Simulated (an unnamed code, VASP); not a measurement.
## Hf3Au in VASP and in the unnamed code

```
Hf Au
1.0
     4.35065    0.00000    0.00000
     0.00000    4.35065    0.00000
     0.00000    0.00000    4.35065
Hf Au
3 1
Cartesian
  2.1753 0.0000 0.0000
  0.0000 0.0000 2.1753
  0.0000 2.1753 0.0000
  2.1753 2.1753 2.1753
```

Alike in both runs: task single point; functional BLYP; k mesh 5 × 5 × 5; no spin polarisation.

|  | VASP | unnamed code |
| --- | --- | --- |
| version | VASP 6.6.1 | unnamed code |
| potentials or method | VASP PAW PBE potentials, release 64 (Hf_pv, Au), cutoff 500 eV | plane waves, PAW |
| occupations | methfessel-paxton of order 1, width 0.1 eV | methfessel-paxton of order 1 |
| valence electrons in the cell | 41 | 97 |

|  | VASP | unnamed code | unnamed code less VASP |
| --- | --- | --- | --- |
| pressure (GPa) | 4.2 | 4.3 | +0.07 |

VASP's potentials were made for PBE, not for BLYP. VASP's potentials hold 41 valence electrons a cell and the unnamed code's 97, so a difference there can come from the potentials and not from the codes.

Neither program's run includes spin-orbit coupling.
